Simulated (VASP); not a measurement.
# In3BiN2 (R-3m) in VASP: single point with PBE

Aim: the single point of In3BiN2 with PBE.

All numbers are computed with VASP 6.6.1; they aren't measurements. Logs are shortened: lines on timing, memory, paths and dates and some standing lists are left out, and cuts for length are marked.

## Step 1: The cell of the first run

The structure is trigonal, space group R-3m (No. 166). The conventional cell has a = 6.508 Å, b = 6.508 Å, c = 20.716 Å, α = 90.00°, β = 90.00°, γ = 120.00°. In (site symmetry 2/m) has 2 Bi at 3.25 Å and 4 In at 3.25 Å and 4 N at 3.46 to 4.42 Å within 4.5 Å. Within 4.3 Å of Bi (site symmetry -3m) lie 6 In at 3.25 Å. Within 1.5 Å of N (site symmetry 3m) lie 1 N at 1.10 Å.

The cell was generated, and may not be a known phase.

## Step 2: Single point, PBE

INCAR

```
  PREC = Accurate
  ENCUT = 600
  EDIFF = 1E-6
  ISMEAR = 0
  SIGMA = 0.1
  LREAL = F
  LASPH = T
  NELM = 120
  ALGO = Normal
  ISIF = 2
  LWAVE = F
  LCHARG = T
  GGA = PE
  LELF = T
  LVHAR = T
  NBANDS = 41
  GGA_COMPAT = F
```

KPOINTS

```
regular mesh
0
Gamma
  3 3 3
```

POSCAR

```
In3BiN2
1.0
    3.2538202482      1.8785939962      6.9054751932
   -3.2538202482      1.8785939962      6.9054751932
    0.0000000000     -3.7571879924      6.9054751932
In Bi N
3 1 2
Direct
    0.5000000000      0.5000000000      0.0000000000
    0.0000000000      0.5000000000      0.5000000000
    0.5000000000      0.0000000000      0.5000000000
    0.0000000000      0.0000000000      0.0000000000
    0.5266518949      0.5266518949      0.5266518949
    0.4733481051      0.4733481051      0.4733481051
```

Potentials or basis: VASP PAW PBE potentials, release 64 (In_d, Bi_d, N).

Started as:

```console
cat potpaw_PBE.64/In_d/POTCAR potpaw_PBE.64/Bi_d/POTCAR potpaw_PBE.64/N/POTCAR > POTCAR
mpirun -np 1 vasp_std > vasp.out
```

OUTCAR:

```text
PREC = Accurate
   ENCUT = 600
   EDIFF = 1E-6
   ISMEAR = 0
   LREAL = F
   LASPH = T
   NELM = 120
   ISIF = 2
   GGA = PE

 ion  position               nearest neighbor table
   1  0.500  0.500  0.000-   4 3.25   4 3.25   3 3.25   2 3.25   2 3.25   3 3.25
   2  0.000  0.500  0.500-   3 3.25   3 3.25   1 3.25   4 3.25   1 3.25   4 3.25
   3  0.500  0.000  0.500-   2 3.25   2 3.25   1 3.25   1 3.25   4 3.25   4 3.25
   4  0.000  0.000  0.000-   1 3.25   1 3.25   2 3.25   2 3.25   3 3.25   3 3.25
   5  0.527  0.527  0.527-   6 1.10
   6  0.473  0.473  0.473-   5 1.10

  LATTYP: Found a trigonal (rhomboedric) cell.
 ALAT       =     7.8614279399
 COS(alpha) =     0.6573787978

  Lattice vectors:

 A1 = (   3.2538202482,   1.8785939962,   6.9054751932)
 A2 = (  -3.2538202482,   1.8785939962,   6.9054751932)
 A3 = (   0.0000000000,  -3.7571879924,   6.9054751932)

Analysis of symmetry for initial positions (statically):
=====================================================================
 Subroutine PRICEL returns:
 Original cell was already a primitive cell.

 Routine SETGRP: Setting up the symmetry group for a
 trigonal (rhombohedral) supercell.

 Subroutine GETGRP returns: Found 12 space group operations
 (whereof 12 operations were pure point group operations)
 out of a pool of 12 trial point group operations.

The static configuration has the point symmetry D_3d.

Analysis of symmetry for dynamics (positions and initial velocities):
=====================================================================
 Subroutine PRICEL returns:
 Original cell was already a primitive cell.

 Routine SETGRP: Setting up the symmetry group for a
 trigonal (rhombohedral) supercell.

 Subroutine GETGRP returns: Found 12 space group operations
 (whereof 12 operations were pure point group operations)
 out of a pool of 12 trial point group operations.

The dynamic configuration has the point symmetry D_3d.

 Subroutine INISYM returns: Found 12 space group operations
 (whereof 12 operations are pure point group operations),
 and found     1 'primitive' translations

----------------------------------------------------------------------------------------

                                     Primitive cell

  volume of cell :     253.2627

  direct lattice vectors                    reciprocal lattice vectors
     3.253820248  1.878593996  6.905475193     0.153665526  0.088718833  0.048270876
    -3.253820248  1.878593996  6.905475193    -0.153665526  0.088718833  0.048270876
     0.000000000 -3.757187992  6.905475193     0.000000000 -0.177437666  0.048270876

  length of vectors
     7.861427940  7.861427940  7.861427940     0.183886385  0.183886385  0.183886385

  position of ions in fractional coordinates (direct lattice)
     0.500000000  0.500000000  1.000000000
     1.000000000  0.500000000  0.500000000
     0.500000000  1.000000000  0.500000000
     0.000000000  0.000000000  0.000000000
     0.526651895  0.526651895  0.526651895
     0.473348105  0.473348105  0.473348105

  ion indices of the primitive-cell ions
   primitive index   ion index
                 1           1
                 2           2
                 3           3
                 4           4
                 5           5
                 6           6

----------------------------------------------------------------------------------------

 KPOINTS: regular mesh

Automatic generation of k-mesh.
 Grid dimensions read from file:
 generate k-points for:    3    3    3

 Generating k-lattice:

  Cartesian coordinates                     Fractional coordinates (reciprocal lattice)
     0.051221842  0.029572944  0.016090292     0.333333333  0.000000000  0.000000000
    -0.051221842  0.029572944  0.016090292     0.000000000  0.333333333  0.000000000
     0.000000000 -0.059145889  0.016090292     0.000000000  0.000000000  0.333333333

  Length of vectors
     0.061295462  0.061295462  0.061295462

  Shift w.r.t. Gamma in fractional coordinates (k-lattice)
     0.000000000  0.000000000  0.000000000

 Subroutine IBZKPT returns following result:
 ===========================================

 Found      6 irreducible k-points:

 Following reciprocal coordinates:
            Coordinates               Weight
  0.000000  0.000000  0.000000      1.000000
  0.333333 -0.000000  0.000000      6.000000
  0.333333  0.333333  0.000000      6.000000
 -0.333333  0.333333  0.000000      6.000000
  0.333333  0.333333  0.333333      2.000000
 -0.333333  0.333333  0.333333      6.000000
   k-points           NKPTS =      6   k-points in BZ     NKDIM =      6   number of bands    NBANDS=     41
   number of dos      NEDOS =    301   number of ions     NIONS =      6
   total plane-waves  NPLWV = 262144
   dimension x,y,z NGX =    64 NGY =   64 NGZ =   64
   dimension x,y,z NGXF=   128 NGYF=  128 NGZF=  128
   ions per type =               3   1   2
   NGX,Y,Z   is equivalent  to a cutoff of  13.53, 13.53, 13.53 a.u.
   NGXF,Y,Z  is equivalent  to a cutoff of  27.07, 27.07, 27.07 a.u.
 SYSTEM =  unknown system
   PREC   = accura    normal or accurate (medium, high low for compatibility)
   ISTART =      0    job   : 0-new  1-cont  2-samecut
   ICHARG =      2    charge: 1-file 2-atom 10-const
   ISPIN  =      1    spin polarized calculation?
   LNONCOLLINEAR =      F non collinear calculations
   LSORBIT =      F    spin-orbit coupling
   LASPH  =      T    aspherical Exc in radial PAW
   ENCUT  =  600.0 eV  44.10 Ry    6.64 a.u.  15.70 15.70 15.70*2*pi/ulx,y,z
   NELM   =    120;   NELMIN=  2; NELMDL= -5     # of ELM steps
   EDIFF  = 0.1E-05   stopping-criterion for ELM
   LREAL  =      F    real-space projection
   EDIFFG = 0.1E-04   stopping-criterion for IOM
   NSW    =      0    number of steps for IOM
   IBRION =     -1    ionic relax: 0-MD 1-quasi-New 2-CG
   NFREE  =      0    steps in history (QN), initial steepest desc. (CG)
   ISIF   =      2    stress and relaxation
   ISYM   =      2    0-nonsym 1-usesym 2-fastsym
   POTIM  = 0.5000    time-step for ionic-motion
   TEBEG  =    0.0;   TEEND  =   0.0 temperature during run
   PSTRESS=    0.0 pullay stress
   NELECT =      64.0000    total number of electrons
   NUPDOWN=      -1.0000    fix difference up-down
   EMIN   =  10.00;   EMAX   =-10.00  energy-range for DOS
   EFERMI =   0.00;   METHOD = LEGACY
   ISMEAR =     0;   SIGMA  =   0.10  broadening in eV -4-tet -1-fermi 0-gaus
   EFERMI_NEDOS =   21; number of points for ismear=-14 and -15
   IALGO  =     38    algorithm
   IMIX   =      4    mixing-type and parameters
     AMIX     =   0.40;   BMIX     =  1.00
     AMIX_MAG =   1.60;   BMIX_MAG =  1.00
  volume/ion in A,a.u.               =      42.21       284.85
  Fermi-wavevector in a.u.,A,eV,Ry     =   1.035010  1.955885 14.575172  1.071245
  Thomas-Fermi vector in A             =   2.169332
   LORBIT       =      0    0 simple, 1 ext, 2 COOP (PROOUT), +10 PAW based schemes
   GGA     = PE    functional components
   LHFCALC =     F    Hartree Fock is set to
   AEXX    =    0.0000 exact exchange contribution
   IVDW    =     0    specifies the selected vdW correction
   LEPSILON=     F    determine dielectric tensor
   LRPA    =     F    only Hartree local field effects (RPA)
 non-spin polarized calculation
 Gauss-broadening in eV      SIGMA  =   0.10
  energy-cutoff  :      600.00
  volume of cell :      253.26
 maximum number of plane-waves:      8459
   NGX = 31   NGY = 31   NGZ = 31

 number of electron      64.0000004 magnetization

 Free energy of the ion-electron system (eV)
  ---------------------------------------------------
  ext. energy  EPLUGINS =         0.00000000
  ---------------------------------------------------
  free energy    TOTEN  =       -26.74764095 eV

  energy without entropy =      -26.72322615  energy(sigma->0) =      -26.73543355

 E-fermi :   1.2841     XC(G=0):  -6.7061

 val. band max:        1.2281811382   @ k =  -0.3333   0.3333   0.0000
 cond. band min:       2.4417204850   @ k =  -0.3333   0.3333   0.3333
 fundamental gap:      1.2135393467
 Fermi energy:         1.2840900297

 k-point     1 :       0.0000    0.0000    0.0000
  band No.  band energies     occupation
      1     -22.9705      2.00000
      2     -20.4050      2.00000
      3     -20.4050      2.00000
      4     -20.3502      2.00000
      5     -20.3502      2.00000
      6     -20.3482      2.00000
[... 33 lines left out ...]
     40       6.7804      0.00000
     41       6.7804      0.00000

 k-point     2 :       0.3333   -0.0000    0.0000
  band No.  band energies     occupation
      1     -22.9704      2.00000
      2     -20.4042      2.00000
      3     -20.4031      2.00000
      4     -20.3501      2.00000
      5     -20.3500      2.00000
      6     -20.3473      2.00000
[... 33 lines left out ...]
     40       5.0645      0.00000
     41       5.3473      0.00000

 k-point     3 :       0.3333    0.3333    0.0000
  band No.  band energies     occupation
      1     -22.9704      2.00000
      2     -20.4042      2.00000
      3     -20.4031      2.00000
      4     -20.3501      2.00000
      5     -20.3500      2.00000
      6     -20.3473      2.00000
[... 33 lines left out ...]
     40       5.2299      0.00000
     41       5.6251      0.00000

 k-point     4 :      -0.3333    0.3333    0.0000
  band No.  band energies     occupation
      1     -22.9704      2.00000
      2     -20.4030      2.00000
      3     -20.4030      2.00000
      4     -20.3500      2.00000
      5     -20.3500      2.00000
      6     -20.3468      2.00000
[... 33 lines left out ...]
     40       5.5074      0.00000
     41       6.1059      0.00000

 k-point     5 :       0.3333    0.3333    0.3333
  band No.  band energies     occupation
      1     -22.9704      2.00000
      2     -20.4050      2.00000
      3     -20.4050      2.00000
      4     -20.3502      2.00000
      5     -20.3502      2.00000
      6     -20.3482      2.00000
[... 33 lines left out ...]
     40       7.1427      0.00000
     41       7.1884      0.00000

 k-point     6 :      -0.3333    0.3333    0.3333
  band No.  band energies     occupation
      1     -22.9704      2.00000
      2     -20.4042      2.00000
      3     -20.4031      2.00000
      4     -20.3501      2.00000
      5     -20.3500      2.00000
      6     -20.3473      2.00000
[... 33 lines left out ...]
     40       5.2154      0.00000
     41       6.5310      0.00000

------------------------ aborting loop because EDIFF is reached ----------------------------------------

  FORCE on cell =-STRESS in cart. coord.  units (eV):
  Direction    XX          YY          ZZ          XY          YZ          ZX
  --------------------------------------------------------------------------------------
  -------------------------------------------------------------------------------------
  Total        0.2219717      0.2219717      3.0052621      0.0000000      0.0000000      0.0000000
  in kB        1.4042253      1.4042253     19.0117293      0.0000000      0.0000000      0.0000000
  external PRESSURE =       7.2733933 kB  Pullay stress =       0.0000000 kB

 VOLUME and BASIS-vectors are now :
 -----------------------------------------------------------------------------
  energy-cutoff  :      600.00
  volume of cell :      253.26
      direct lattice vectors                 reciprocal lattice vectors
     3.253820248  1.878593996  6.905475193     0.153665526  0.088718833  0.048270876
    -3.253820248  1.878593996  6.905475193    -0.153665526  0.088718833  0.048270876
     0.000000000 -3.757187992  6.905475193     0.000000000 -0.177437666  0.048270876

 POSITION                                       TOTAL-FORCE (eV/Angst)
 -----------------------------------------------------------------------------------
      0.00000      1.87859      6.90548        -0.000000      0.000000      0.000000
     -1.62691     -0.93930      6.90548         0.000000     -0.000000      0.000000
      1.62691     -0.93930      6.90548        -0.000000     -0.000000      0.000000
      0.00000      0.00000      0.00000         0.000000     -0.000000      0.000000
      0.00000      0.00000     10.91034         0.000000     -0.000000      1.731925
      0.00000      0.00000      9.80608         0.000000     -0.000000     -1.731925
 -----------------------------------------------------------------------------------
    total drift:                                0.000000      0.000000     -0.000000

  FREE ENERGIE OF THE ION-ELECTRON SYSTEM (eV)
  ---------------------------------------------------
  free  energy   TOTEN  =       -26.7476409538 eV

  energy  without entropy=      -26.7232261451  energy(sigma->0) =      -26.73543355
```

Run time: 2.8 min. Hardware: 1 thread of Intel Xeon (Emerald Rapids), shared host; peak memory 0.6 GiB.

What came out:

* Free energy: -26.7476 eV
* Pressure: 0.7 GPa
* Largest force: 1.732 eV/Å
* Band gap on the k mesh: zero (bands 32 and 33 overlap by 0.72 eV)

Forces in eV/Å, atoms in the order of the input:
```
In   0.000  0.000  0.000
In   0.000  0.000  0.000
In   0.000  0.000  0.000
Bi   0.000  0.000  0.000
N    0.000  0.000  1.732
N    0.000  0.000 -1.732
```

Caveat: the k points lie up to 0.39 Å⁻¹ apart, too coarse for converged energies and pressures of a metal; the standard files for N, O and F lose accuracy on very short bonds; spin-orbit coupling is left out, which moves the levels of the heavy elements; forces of over 1 eV/Å act on the atoms, so gaps and moduli don't describe the material at rest.

The gap in the log of VASP goes by the Fermi energy; the results here count the filled bands.